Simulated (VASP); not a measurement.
# Cd4O3 (P-3m1) in VASP: a series of runs

The runs below take Cd4O3 through single point, with PBE.

Program: VASP 6.6.1. These are calculated values, not measurements. Logs are shortened: lines on timing, memory, paths and dates and some standing lists are left out, and cuts for length are marked.

### Step 1. The cell of the first run

It takes space group P-3m1 (No. 164, trigonal). Conventional cell: a = 3.279 Å, b = 3.279 Å, c = 11.178 Å, α = 90.00°, β = 90.00°, γ = 120.00°. Cd (site symmetry 3m) has 6 O at 2.38 to 2.42 Å and 1 Cd at 2.98 Å within 3.1 Å. Within 3.3 Å of Cd (site symmetry 3m) lie 3 O at 2.40 Å and 10 Cd at 2.98 to 3.28 Å. Within 3.3 Å of O (site symmetry 3m) lie 6 Cd at 2.40 to 2.42 Å and 7 O at 2.95 to 3.28 Å. Within 3.1 Å of O (site symmetry -3m) lie 6 Cd at 2.38 Å and 2 O at 2.95 Å.

The cell was generated, and may not be a known phase.

### Step 2. Single point, PBE, collinear spin, ferromagnetic start

The input, INCAR:

```
PREC = Accurate ; ENCUT = 600
EDIFF = 1E-6 ; ISMEAR = 0
SIGMA = 0.1 ; LREAL = False
LASPH = True ; NELM = 200
ALGO = Normal ; ISIF = 2
LWAVE = False ; LCHARG = False
ISPIN = 2 ; MAGMOM = 0 0 0 0 1 1 1
LORBIT = 11 ; GGA = PE
NBANDS = 46 ; GGA_COMPAT = False
```

The input, KPOINTS:

```
regular mesh
0
Gamma
  6 6 2
```

The input, POSCAR:

```
Cd4O3
1.0
    3.2793568268      0.0000000000      0.0000000000
   -1.6396784134      2.8400063201      0.0000000000
    0.0000000000      0.0000000000     11.1779166947
Cd O
4 3
Direct
    0.3333333333      0.6666666667      0.3715077096
    0.6666666667      0.3333333333      0.6284922904
    0.6666666667      0.3333333333      0.8950470073
    0.3333333333      0.6666666667      0.1049529927
    0.0000000000      0.0000000000      0.2363323524
    0.0000000000      0.0000000000      0.7636676476
    0.0000000000      0.0000000000      0.5000000000
```

Potentials or basis: VASP PAW PBE potentials, release 64 (Cd, O).

On the command line:

```bash
cat potpaw_PBE.64/Cd/POTCAR potpaw_PBE.64/O/POTCAR > POTCAR
mpirun -np 1 vasp_std > vasp.out
```

OUTCAR:

```text
PREC = Accurate
   ENCUT = 600
   EDIFF = 1E-6
   ISMEAR = 0
   LREAL = False
   LASPH = True
   NELM = 200
   ISIF = 2
   ISPIN = 2
   LORBIT = 11
   GGA = PE

 ion  position               nearest neighbor table
   1  0.333  0.667  0.372-   7 2.38   7 2.38   7 2.38   5 2.42   5 2.42   5 2.42   4 2.98   2 3.44
                             2 3.44   2 3.44
   2  0.667  0.333  0.628-   7 2.38   7 2.38   7 2.38   6 2.42   6 2.42   6 2.42   3 2.98   1 3.44
                             1 3.44   1 3.44
   3  0.667  0.333  0.895-   6 2.40   6 2.40   6 2.40   2 2.98   4 3.01   4 3.01   4 3.01
   4  0.333  0.667  0.105-   5 2.40   5 2.40   5 2.40   1 2.98   3 3.01   3 3.01   3 3.01
   5  0.000  0.000  0.236-   4 2.40   4 2.40   4 2.40   1 2.42   1 2.42   1 2.42
   6  0.000  0.000  0.764-   3 2.40   3 2.40   3 2.40   2 2.42   2 2.42   2 2.42
   7  0.000  0.000  0.500-   1 2.38   2 2.38   2 2.38   1 2.38   2 2.38   1 2.38

  LATTYP: Found a hexagonal cell.
 ALAT       =     3.2793568268
 C/A-ratio  =     3.4085698157

  Lattice vectors:

 A1 = (   3.2793568268,   0.0000000000,   0.0000000000)
 A2 = (  -1.6396784134,   2.8400063201,   0.0000000000)
 A3 = (   0.0000000000,   0.0000000000,  11.1779166947)

Analysis of symmetry for initial positions (statically):
=====================================================================
 Subroutine PRICEL returns:
 Original cell was already a primitive cell.

 Routine SETGRP: Setting up the symmetry group for a
 hexagonal supercell.

 Subroutine GETGRP returns: Found 12 space group operations
 (whereof 12 operations were pure point group operations)
 out of a pool of 24 trial point group operations.

The static configuration has the point symmetry D_3d.

Analysis of symmetry for dynamics (positions and initial velocities):
=====================================================================
 Subroutine PRICEL returns:
 Original cell was already a primitive cell.

 Routine SETGRP: Setting up the symmetry group for a
 hexagonal supercell.

 Subroutine GETGRP returns: Found 12 space group operations
 (whereof 12 operations were pure point group operations)
 out of a pool of 24 trial point group operations.

The dynamic configuration has the point symmetry D_3d.

Analysis of structural, dynamic, and magnetic symmetry:
=====================================================================
 Subroutine PRICEL returns:
 Original cell was already a primitive cell.

 Routine SETGRP: Setting up the symmetry group for a
 hexagonal supercell.

 Subroutine GETGRP returns: Found 12 space group operations
 (whereof 12 operations were pure point group operations)
 out of a pool of 24 trial point group operations.

The overall configuration has the point symmetry D_3d.

 Subroutine INISYM returns: Found 12 space group operations
 (whereof 12 operations are pure point group operations),
 and found     1 'primitive' translations

----------------------------------------------------------------------------------------

                                     Primitive cell

  volume of cell :     104.1043

  direct lattice vectors                    reciprocal lattice vectors
     3.279356827  0.000000000  0.000000000     0.304937844  0.176055946  0.000000000
    -1.639678413  2.840006320  0.000000000     0.000000000  0.352111892  0.000000000
     0.000000000  0.000000000 11.177916695     0.000000000  0.000000000  0.089462109

  length of vectors
     3.279356827  3.279356827 11.177916695     0.352111892  0.352111892  0.089462109

  position of ions in fractional coordinates (direct lattice)
     0.333333333  0.666666667  0.371507710
     0.666666667  0.333333333  0.628492290
     0.666666667  0.333333333  0.895047007
     0.333333333  0.666666667  0.104952993
     0.000000000  0.000000000  0.236332352
     0.000000000  0.000000000  0.763667648
     0.000000000  0.000000000  0.500000000

  ion indices of the primitive-cell ions
   primitive index   ion index
                 1           1
                 2           2
                 3           3
                 4           4
                 5           5
[... 44 lines left out ...]
  0.333333  0.333333  0.500000      2.000000
   k-points           NKPTS =     14   k-points in BZ     NKDIM =     14   number of bands    NBANDS=     46
   number of dos      NEDOS =    301   number of ions     NIONS =      7
   total plane-waves  NPLWV =  70560
   dimension x,y,z NGX =    28 NGY =   28 NGZ =   90
   dimension x,y,z NGXF=    56 NGYF=   56 NGZF=  180
   ions per type =               4   3
   NGX,Y,Z   is equivalent  to a cutoff of  14.19, 14.19, 13.39 a.u.
   NGXF,Y,Z  is equivalent  to a cutoff of  28.39, 28.39, 26.77 a.u.
 SYSTEM =  unknown system
   PREC   = accura    normal or accurate (medium, high low for compatibility)
   ISTART =      0    job   : 0-new  1-cont  2-samecut
   ICHARG =      2    charge: 1-file 2-atom 10-const
   ISPIN  =      2    spin polarized calculation?
   LNONCOLLINEAR =      F non collinear calculations
   LSORBIT =      F    spin-orbit coupling
   LASPH  =      T    aspherical Exc in radial PAW
   ENCUT  =  600.0 eV  44.10 Ry    6.64 a.u.   6.55  6.55 22.33*2*pi/ulx,y,z
   NELM   =    200;   NELMIN=  2; NELMDL= -5     # of ELM steps
   EDIFF  = 0.1E-05   stopping-criterion for ELM
   LREAL  =      F    real-space projection
   EDIFFG = 0.1E-04   stopping-criterion for IOM
   NSW    =      0    number of steps for IOM
   IBRION =     -1    ionic relax: 0-MD 1-quasi-New 2-CG
   NFREE  =      0    steps in history (QN), initial steepest desc. (CG)
   ISIF   =      2    stress and relaxation
   ISYM   =      2    0-nonsym 1-usesym 2-fastsym
   POTIM  = 0.5000    time-step for ionic-motion
   TEBEG  =    0.0;   TEEND  =   0.0 temperature during run
   PSTRESS=    0.0 pullay stress
   NELECT =      66.0000    total number of electrons
   NUPDOWN=      -1.0000    fix difference up-down
   EMIN   =  10.00;   EMAX   =-10.00  energy-range for DOS
   EFERMI =   0.00;   METHOD = LEGACY
   ISMEAR =     0;   SIGMA  =   0.10  broadening in eV -4-tet -1-fermi 0-gaus
   EFERMI_NEDOS =   21; number of points for ismear=-14 and -15
   IALGO  =     38    algorithm
   IMIX   =      4    mixing-type and parameters
     AMIX     =   0.40;   BMIX     =  1.00
     AMIX_MAG =   1.60;   BMIX_MAG =  1.00
  volume/ion in A,a.u.               =      14.87       100.36
  Fermi-wavevector in a.u.,A,eV,Ry     =   1.406371  2.657656 26.910677  1.977879
  Thomas-Fermi vector in A             =   2.528738
   LORBIT       =     11    0 simple, 1 ext, 2 COOP (PROOUT), +10 PAW based schemes
   GGA     = PE    functional components
   LHFCALC =     F    Hartree Fock is set to
   AEXX    =    0.0000 exact exchange contribution
   IVDW    =     0    specifies the selected vdW correction
   LEPSILON=     F    determine dielectric tensor
   LRPA    =     F    only Hartree local field effects (RPA)
 spin polarized calculation
 Gauss-broadening in eV      SIGMA  =   0.10
  energy-cutoff  :      600.00
  volume of cell :      104.10
 maximum number of plane-waves:      3525
 NGX is ok and might be reduce to    28
   NGX = 13   NGY = 13   NGZ = 45

 number of electron      66.0000012 magnetization       0.0006941

 Free energy of the ion-electron system (eV)
  ---------------------------------------------------
  ext. energy  EPLUGINS =         0.00000000
  ---------------------------------------------------
  free energy    TOTEN  =       -23.19582780 eV

  energy without entropy =      -23.19265001  energy(sigma->0) =      -23.19423891

 E-fermi :   2.7068     XC(G=0): -11.2974

 val. band max:        2.5813035605   @ k =   0.0000   0.0000   0.0000
 cond. band min:       2.7733400965   @ k =   0.1667   0.0000   0.5000
 fundamental gap:      0.1920365360
 Fermi energy:         2.7067665917

 spin component 1

 k-point     1 :       0.0000    0.0000    0.0000
  band No.  band energies     occupation
      1     -15.4834      1.00000
      2     -15.0544      1.00000
      3     -14.9109      1.00000
      4      -6.1814      1.00000
      5      -5.9029      1.00000
      6      -5.8616      1.00000
[... 661 lines left out ...]
     44      11.8259      0.00000
     45      11.8259      0.00000
 Fermi energy:         2.7067665917

 spin component 2

 k-point     1 :       0.0000    0.0000    0.0000
  band No.  band energies     occupation
      1     -15.4834      1.00000
      2     -15.0544      1.00000
      3     -14.9109      1.00000
      4      -6.1814      1.00000
      5      -5.9028      1.00000
      6      -5.8615      1.00000
[... 661 lines left out ...]
     44      11.8261      0.00000
     45      11.8261      0.00000
 [bands above 45 left out]

------------------------ aborting loop because EDIFF is reached ----------------------------------------

  FORCE on cell =-STRESS in cart. coord.  units (eV):
  Direction    XX          YY          ZZ          XY          YZ          ZX
  --------------------------------------------------------------------------------------
  -------------------------------------------------------------------------------------
  Total        0.8338216      0.8338216      0.7954126      0.0000000      0.0000000      0.0000000
  in kB       12.8326071     12.8326071     12.2414872      0.0000000      0.0000000      0.0000000
  external PRESSURE =      12.6355671 kB  Pullay stress =       0.0000000 kB

 VOLUME and BASIS-vectors are now :
 -----------------------------------------------------------------------------
  energy-cutoff  :      600.00
  volume of cell :      104.10
      direct lattice vectors                 reciprocal lattice vectors
     3.279356827  0.000000000  0.000000000     0.304937844  0.176055946  0.000000000
    -1.639678413  2.840006320  0.000000000     0.000000000  0.352111892  0.000000000
     0.000000000  0.000000000 11.177916695     0.000000000  0.000000000  0.089462109

 POSITION                                       TOTAL-FORCE (eV/Angst)
 -----------------------------------------------------------------------------------
     -0.00000      1.89334      4.15268         0.000000     -0.000000     -0.060752
      1.63968      0.94667      7.02523        -0.000000      0.000000      0.060752
      1.63968      0.94667     10.00476        -0.000000      0.000000      0.008753
     -0.00000      1.89334      1.17316         0.000000     -0.000000     -0.008753
      0.00000      0.00000      2.64170         0.000000      0.000000     -0.032503
      0.00000      0.00000      8.53621        -0.000000      0.000000      0.032503
      0.00000      0.00000      5.58896        -0.000000      0.000000      0.000000
 -----------------------------------------------------------------------------------
    total drift:                                0.000000      0.000000     -0.000000

  FREE ENERGIE OF THE ION-ELECTRON SYSTEM (eV)
  ---------------------------------------------------
  free  energy   TOTEN  =       -23.1958277978 eV

  energy  without entropy=      -23.1926500149  energy(sigma->0) =      -23.19423891

 total charge

# of ion       s       p       d       tot
------------------------------------------
    1        0.341   0.243   9.627  10.211
    2        0.341   0.243   9.627  10.211
    3        0.447   0.264   9.555  10.266
    4        0.447   0.264   9.555  10.266
    5        1.577   3.320   0.000   4.897
    6        1.577   3.320   0.000   4.897
    7        1.576   3.339   0.000   4.914
--------------------------------------------------
tot          6.305  10.992  38.364  55.662

 magnetization (x)

# of ion       s       p       d       tot
------------------------------------------
    1        0.000   0.000  -0.000   0.000
    2        0.000   0.000  -0.000   0.000
    3        0.000   0.000  -0.000   0.000
    4        0.000   0.000  -0.000   0.000
    5        0.000  -0.000   0.000  -0.000
    6        0.000  -0.000   0.000  -0.000
    7        0.000  -0.000   0.000  -0.000
--------------------------------------------------
tot          0.000  -0.000  -0.000  -0.000
```

Wall time 3.4 min (1 thread of Oxide Virtual Turin-like, shared host); peak memory 0.32 GiB.

Results:

| Property | Result |
| --- | --- |
| Free energy | -23.1958 eV |
| Pressure | 1.3 GPa |
| Largest force | 0.061 eV/Å |
| Band gap on the k mesh | zero (filled and empty bands overlap) |
| Net moment | 0.00 μB per cell |
| Valence electrons inside the program's atomic spheres | Cd 10.21, 10.27 (each value once); O 4.90, 4.91 (each value once) |

Forces on the atoms (eV/Å):
```
Cd   0.000  0.000 -0.061
Cd   0.000  0.000  0.061
Cd   0.000  0.000  0.009
Cd   0.000  0.000 -0.009
O    0.000  0.000 -0.033
O    0.000  0.000  0.033
O    0.000  0.000  0.000
```

Caveat: the k points lie up to 0.37 Å⁻¹ apart, too coarse for converged energies and pressures of a metal.

### Step 3. Single point, PBE, collinear spin, ferromagnetic start

The input, INCAR:

```
SYSTEM = Cd4O3
  ALGO = Normal
  EDIFF = 1E-6
  ENCUT = 600
  GGA = PE
  GGA_COMPAT = .False.
  ISIF = 2
  ISMEAR = 0
  ISPIN = 2
  LASPH = .True.
  LCHARG = .True.
  LELF = .True.
  LORBIT = 11
  LREAL = .False.
  LVHAR = .True.
  LWAVE = .False.
  MAGMOM = 0 0 0 0 1 1 1
  NBANDS = 46
  NELM = 200
  PREC = Accurate
  SIGMA = 0.1
```

The input, KPOINTS:

```
k-points
0
Gamma
  6 6 2
  0 0 0
```

POSCAR is that of step 2.

Potentials or basis: VASP PAW PBE potentials, release 64 (Cd, O).

On the command line:

```bash
cat potpaw_PBE.64/Cd/POTCAR potpaw_PBE.64/O/POTCAR > POTCAR
mpirun -np 1 vasp_std > vasp.out
```

It took 4 min on 1 thread of Oxide Virtual Turin-like, shared host; peak memory 0.31 GiB.

It converged, with:

```yaml
Free_energy: -23.1958 eV
Pressure: 1.3 GPa
Largest_force: 0.061 eV/Å
Band_gap_on_the_k_mesh: zero (filled and empty bands overlap)
Net_moment: 0.00 μB per cell
Valence_electrons_inside_the_program's_atomic_spheres: Cd 10.21, 10.27 (each value once); O 4.90, 4.91 (each value once)
```

Forces on the atoms (eV/Å):
```
Cd   0.000  0.000 -0.061
Cd   0.000  0.000  0.061
Cd   0.000  0.000  0.009
Cd   0.000  0.000 -0.009
O    0.000  0.000 -0.033
O    0.000  0.000  0.033
O    0.000  0.000  0.000
```

Levels at points of the mesh, in eV from the Fermi level:
Spin up:
```tsv
k point	band 31	band 32	band 33	band 34	band 35	band 36
(0.00, 0.00, 0.00)	-1.59	-1.53	-1.53	-0.37	-0.13	3.34
(0.50, 0.00, 0.00)	-1.88	-1.59	-0.52	0.51	2.93	3.96
(0.00, 0.00, 0.50)	-1.56	-1.56	-1.55	-1.55	1.45	1.59
(0.50, 0.00, 0.50)	-2.07	-1.53	-0.61	0.83	3.00	3.47
```
Spin down:
| k point | band 29 | band 30 | band 31 | band 32 | band 33 | band 34 | band 35 | band 36 | band 37 | band 38 |
| --- | --- | --- | --- | --- | --- | --- | --- | --- | --- | --- |
| (0.00, 0.00, 0.00) | -1.77 | -1.59 | -1.59 | -1.53 | -1.53 | -0.37 | -0.13 | 3.34 | 3.82 | 8.76 |
| (0.50, 0.00, 0.00) | -2.70 | -1.96 | -1.88 | -1.59 | -0.52 | 0.51 | 2.93 | 3.96 | 4.05 | 4.73 |
| (0.00, 0.00, 0.50) | -1.77 | -1.76 | -1.56 | -1.56 | -1.55 | -1.55 | 1.45 | 1.59 | 6.05 | 6.05 |
| (0.50, 0.00, 0.50) | -2.65 | -2.26 | -2.07 | -1.53 | -0.61 | 0.83 | 3.00 | 3.47 | 4.00 | 5.05 |

Caveat: the k points lie up to 0.37 Å⁻¹ apart, too coarse for converged energies and pressures of a metal.

The gap in the log of VASP goes by the Fermi energy; the results here count the filled bands.